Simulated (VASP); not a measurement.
Set up this calculation in VASP 6.6.1, as the native input.

| Item | Value |
| --- | --- |
| Task | single point |
| Functional | PBE |
| Potentials or basis | VASP PAW PBE potentials, release 64 (Rb_sv, La, Sn_d) |
| Cutoff | 500 eV |
| k mesh | 3 × 3 × 3 |
| Occupations | gaussian, width 0.1 eV |
| Spin | no spin polarisation |
| Dipole correction | no |
| Further INCAR settings | ALGO = Normal; EDIFF = 1e-06; NBANDS = 39 |

The structure of RbLaSn3 lies in POSCAR:

```
RbLaSn3
1.0
    4.1109699992      2.3734696357      3.5819043179
   -4.1109699992      2.3734696357      3.5819043179
    0.0000000000     -4.7469392714      3.5819043179
Rb La Sn
1 1 3
Direct
    0.0301965582      0.0301965582      0.0301965582
    0.6322356267      0.6322356267      0.6322356267
    0.4742975979      0.4742975979      0.1229775693
    0.4742975979      0.1229775693      0.4742975979
    0.1229775693      0.4742975979      0.4742975979
```

The cell was generated, and may not be a known phase.

One way to write it, as run:

INCAR

```
SYSTEM = RbLaSn3
ALGO     = Normal         ! electronic algorithm
EDIFF    = 1E-6           ! SCF threshold, eV
ENCUT    = 500            ! plane-wave cutoff, eV
GGA      = PE             ! functional
GGA_COMPAT= .FALSE.      
ISIF     = 2              ! what is computed and relaxed
ISMEAR   = 0              ! smearing method
LASPH    = .TRUE.         ! aspherical terms in the spheres
LCHARG   = .TRUE.         ! write CHGCAR
LELF     = .TRUE.         ! ELF
LMAXMIX  = 6              ! l up to which the mixer works
LREAL    = .FALSE.        ! projectors in reciprocal space
LVHAR    = .TRUE.       
LWAVE    = .FALSE.        ! write WAVECAR
NBANDS   = 39             ! bands
NELM     = 200            ! most SCF steps
PREC     = Accurate       ! precision mode
SIGMA    = 0.1            ! smearing width, eV
```

KPOINTS

```
k-points
0
G
  3 3 3
  0 0 0
```

Potentials or basis: VASP PAW PBE potentials, release 64 (Rb_sv, La, Sn_d).

Launch:

```console
$ cat potpaw_PBE.64/Rb_sv/POTCAR potpaw_PBE.64/La/POTCAR potpaw_PBE.64/Sn_d/POTCAR > POTCAR
$ mpirun -np 1 vasp_std > vasp.out
```

Results of the run:

- Pressure: 0.3 GPa
- Largest force: 0.063 eV/Å
- Band gap on the k mesh: zero (bands 31 and 32 overlap by 0.24 eV)

Caveat: spin-orbit coupling is left out, which moves the levels of the heavy elements.

Run time: 62 s on 1 thread of Intel Xeon 8481C, on a shared host, peak memory 0.34 GiB.
